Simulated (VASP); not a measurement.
Input of a VASP 6.6.1 run:

File INCAR:

```
PREC     = Accurate       # precision mode
ENCUT    = 520            # plane-wave cutoff, eV
EDIFF    = 1E-6           # SCF threshold, eV
ISMEAR   = 0              # smearing method
SIGMA    = 0.15           # smearing width, eV
LREAL    = False          # projectors in reciprocal space
LASPH    = True           # aspherical terms in the spheres
NELM     = 60             # most SCF steps
ALGO     = Fast           # electronic algorithm
ISIF     = 2              # what is computed and relaxed
LWAVE    = False          # write WAVECAR
LCHARG   = True           # write CHGCAR
GGA      = PS             # functional
LELF     = True           # ELF
LVHAR    = True         
NBANDS   = 20             # bands
```

KPOINTS

```
regular mesh
0
Gamma
  22 16 16
```

POSCAR

```
AlCo
1.0
   -2.8225855360      0.0000000000      0.0000000000
    0.0000000000      2.8225855360      2.8225855360
    0.0000000000      2.8225855360     -2.8225855360
Al Co
2 2
Direct
    0.0000000000     -0.0276239311      0.0276239311
    0.0000000000      0.5276239311      0.4723760689
    0.5000000000      0.4667857718     -0.0332142282
    0.5000000000      0.0332142282      0.5332142282
```

Potentials or basis: VASP PAW PBE potentials, release 64 (Al, Co).

The run is started by

```sh
$ cat potpaw_PBE.64/Al/POTCAR potpaw_PBE.64/Co/POTCAR > POTCAR
$ mpirun -np 1 vasp_std > vasp.out
```

(1) What does it give for the largest force?

(2) What does it give for the band gap on the k mesh?

(3) Predict the pressure.

Answers

(1) 1.519 eV/Å.

(2) zero (bands 12 and 13 overlap by 1.05 eV).

(3) 3.3 GPa.

Caveat: the cell differs from its parent crystal (atoms displaced along a vibrational mode); the stress differs along the axes, from -2 to 9 GPa; the PAW data sets were made with another functional, which shifts forces and pressure a little; the run has no spin polarisation.

Run time: the PBEsol single point behind this (4 atoms in its input) took 22 min on one MPI rank of virtual AMD Turin. The host was shared, so the time is rough.
